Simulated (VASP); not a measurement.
Here is a VASP 6.6.1 calculation.

Contents of INCAR:

```
SYSTEM = Si
  PREC = Accurate
  ENCUT = 500
  EDIFF = 1E-6
  ISMEAR = -1
  SIGMA = 0.05
  LREAL = Auto
  LASPH = .TRUE.
  NELM = 120
  ALGO = Normal
  ISIF = 2
  LWAVE = .FALSE.
  LCHARG = .FALSE.
  GGA = PS
  ISYM = 0
  NBANDS = 141
  GGA_COMPAT = .FALSE.
```

The input KPOINTS:

```
Automatic mesh
0
Gamma
  1 1 1
  0.25 0.25 0.25
```

File POSCAR:

```
Si
1.0
    0.0000000000      8.1491840000      8.1491840000
    8.1491840000      0.0000000000      8.1491840000
    8.1491840000      8.1491840000      0.0000000000
Si
54
Direct
    0.0000000000      0.0000000000      0.0000000000
    0.6666670000      0.0000000000      0.0000000000
    0.0000000000      0.6666670000      0.0000000000
    0.0000000000      0.0000000000      0.6666670000
    0.3333330000      0.3333330000      0.3333330000
    0.6666670000      0.6666670000      0.0000000000
    0.6666670000      0.0000000000      0.6666670000
    0.0000000000      0.6666670000      0.6666670000
    0.6666670000      0.6666670000      0.6666670000
    0.0833330000      0.0833330000      0.0833330000
    0.7500000000      0.0833330000      0.0833330000
    0.0833330000      0.7500000000      0.0833330000
    0.0833330000      0.0833330000      0.7500000000
    0.4166670000      0.4166670000      0.4166670000
    0.7500000000      0.7500000000      0.0833330000
    0.7500000000      0.0833330000      0.7500000000
    0.0833330000      0.7500000000      0.7500000000
    0.7500000000      0.7500000000      0.7500000000
    0.0000000000      0.0000000000      0.3333330000
    0.3333330000      0.3333330000      0.0000000000
    0.6666670000      0.0000000000      0.3333330000
    0.0000000000      0.6666670000      0.3333330000
    0.3333330000      0.3333330000      0.6666670000
    0.6666670000      0.6666670000      0.3333330000
    0.0833330000      0.0833330000      0.4166670000
    0.4166670000      0.4166670000      0.0833330000
    0.7500000000      0.0833330000      0.4166670000
    0.0833330000      0.7500000000      0.4166670000
    0.4166670000      0.4166670000      0.7500000000
    0.7500000000      0.7500000000      0.4166670000
    0.0000000000      0.3333330000      0.0000000000
    0.3333330000      0.0000000000      0.3333330000
    0.6666670000      0.3333330000      0.0000000000
    0.0000000000      0.3333330000      0.6666670000
    0.3333330000      0.6666670000      0.3333330000
    0.6666670000      0.3333330000      0.6666670000
    0.0833330000      0.4166670000      0.0833330000
    0.4166670000      0.0833330000      0.4166670000
    0.7500000000      0.4166670000      0.0833330000
    0.0833330000      0.4166670000      0.7500000000
    0.4166670000      0.7500000000      0.4166670000
    0.7500000000      0.4166670000      0.7500000000
    0.3333330000      0.0000000000      0.0000000000
    0.0000000000      0.3333330000      0.3333330000
    0.3333330000      0.6666670000      0.0000000000
    0.3333330000      0.0000000000      0.6666670000
    0.6666670000      0.3333330000      0.3333330000
    0.3333330000      0.6666670000      0.6666670000
    0.4166670000      0.0833330000      0.0833330000
    0.0833330000      0.4166670000      0.4166670000
    0.4166670000      0.7500000000      0.0833330000
    0.4166670000      0.0833330000      0.7500000000
    0.7500000000      0.4166670000      0.4166670000
    0.4166670000      0.7500000000      0.7500000000
```

Potentials or basis: VASP PAW PBE potentials, release 64 (Si).

Run with:

```sh
$ cat potpaw_PBE.64/Si/POTCAR > POTCAR
$ mpirun -np 1 vasp_std > vasp.out
```

What does it give for the pressure?

1.2 GPa.

What does it give for the band gap on the k mesh?

0.91 eV.

Caveat: the PAW data sets were made with another functional, which shifts forces and pressure a little; a shifted mesh leaves out Γ, where band edges can lie. A k mesh can miss the band edges.

Run time: the PBEsol single point behind this (54 atoms in its input) needed 23 min on one MPI rank of virtual AMD Turin. The host was shared with other jobs.
